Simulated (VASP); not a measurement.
Here is a VASP 6.6.1 calculation.

File INCAR:

```
PREC = Accurate
ENCUT = 500
EDIFF = 1E-7
ISMEAR = 0
SIGMA = 0.1
LREAL = False
LASPH = True
NELM = 200
ALGO = Normal
ISIF = 3
LWAVE = False
LCHARG = False
GGA = PE
IBRION = 2
NSW = 90
EDIFFG = -0.04
GGA_COMPAT = False
NELMIN = 4
LMAXMIX = 6
```

Contents of KPOINTS:

```
regular mesh
0
Gamma
  6 6 4
```

POSCAR

```
HoAuCl4
1.0
    4.8385068432      0.0000000000      0.0000000000
   -2.4192534216      4.1902698426      0.0000000000
    0.0000000000      0.0000000000      6.5285162429
Ho Au Cl
1 1 4
Direct
    0.0000000000      0.0000000000      0.5000000000
    0.0000000000      0.0000000000      0.0000000000
    0.3333333333      0.6666666667      0.7316350395
    0.3333333333      0.6666666667      0.2683649605
    0.6666666667      0.3333333333      0.2683649605
    0.6666666667      0.3333333333      0.7316350395
```

Potentials or basis: VASP PAW PBE potentials, release 64 (Ho_3, Au, Cl), 4f in core.

The run is started by

```bash
$ cat potpaw_PBE.64/Ho_3/POTCAR potpaw_PBE.64/Au/POTCAR potpaw_PBE.64/Cl/POTCAR > POTCAR
$ mpirun -np 1 vasp_std > vasp.out
```

Question: Estimate the relaxed cell.

Answer: a = 4.834 Å, b = 4.834 Å, c = 6.506 Å, α = 90.00°, β = 90.00°, γ = 120.00°.

Question: Estimate the space group after relaxing (to 0.1 Å).

Answer: P6/mmm (No. 191).

Stress tensor (GPa, compression positive):
```
 0.02  0.00  0.00
 0.00  0.02  0.00
 0.00  0.00 -0.11
```

Caveat: spin-orbit coupling is left out, which moves the levels of the heavy elements; the 4f electrons are frozen in the core, so they carry no moment and show no levels; the run has no spin polarisation. Spin polarisation is off, so any magnetic state and its effect on volume and gap are missing.

Cost: the PBE cell relaxation behind this (6 atoms in its input) took 1.9 min on one MPI rank of Intel Xeon Platinum 8488C (Sapphire Rapids). The host was shared with other jobs, which can slow a run.
